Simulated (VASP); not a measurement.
**In2Ga3As3: single point with PBE**

Crystal: In2Ga3As3.

```
In Ga As
1.0
     3.99614    0.00000    0.00000
    -1.99807    3.46076    0.00000
     0.00000    0.00000   15.03271
In Ga As
2 3 3
Cartesian
  0.0000 2.3072 13.1577
  0.0000 0.0000 10.8389
  0.0000 2.3072 3.8702
  0.0000 0.0000 0.3506
  1.9981 1.1536 7.2144
  0.0000 2.3072 1.3619
  1.9981 1.1536 4.7192
  0.0000 0.0000 8.0800
```

| Property | Result |
| --- | --- |
| Program | VASP 6.6.1 |
| Task | single point |
| Functional | PBE |
| Potentials or basis | VASP PAW PBE potentials, release 64 (In_d, Ga_d, As) |
| Cutoff | 520 eV |
| k mesh | 12 × 12 × 2 |
| Occupations | gaussian, width 0.1 eV |
| Spin | no spin polarisation |
| Dipole correction | no |
| Further INCAR settings | ALGO = Fast; EDIFF = 1e-06; NBANDS = 50 |

```yaml
Pressure: 0.1 GPa
Largest_force: 0.015 eV/Å
Band_gap_on_the_k_mesh: zero (bands 40 and 41 overlap by 1.79 eV)
```

Forces in eV/Å, atoms in the order of the input:
```
In   0.000  0.000 -0.007
In   0.000  0.000  0.004
Ga   0.000  0.000 -0.005
Ga   0.000  0.000 -0.013
Ga   0.000  0.000 -0.006
As   0.000  0.000  0.005
As   0.000  0.000  0.006
As   0.000  0.000  0.015
```

Levels at points of the mesh, in eV from the Fermi level:
```tsv
k point	band 38	band 39	band 40	band 41	band 42	band 43
(0.00, 0.00, 0.00)	-0.18	-0.10	-0.10	1.25	1.40	2.29
(0.50, 0.00, 0.00)	-1.79	-1.36	-1.07	-0.14	1.36	1.87
(0.00, 0.00, 0.50)	-0.11	-0.11	0.85	1.31	1.44	2.10
(0.50, 0.00, 0.50)	-1.82	-1.35	-0.49	-0.11	0.82	1.86
```

Wall time 6.7 min on 1 thread of Intel(R) Xeon(R) 6975P-C (Granite Rapids), with other jobs on the host, peak memory 0.53 GiB.

Caveat: spin-orbit coupling is left out, which moves the levels of the heavy elements.
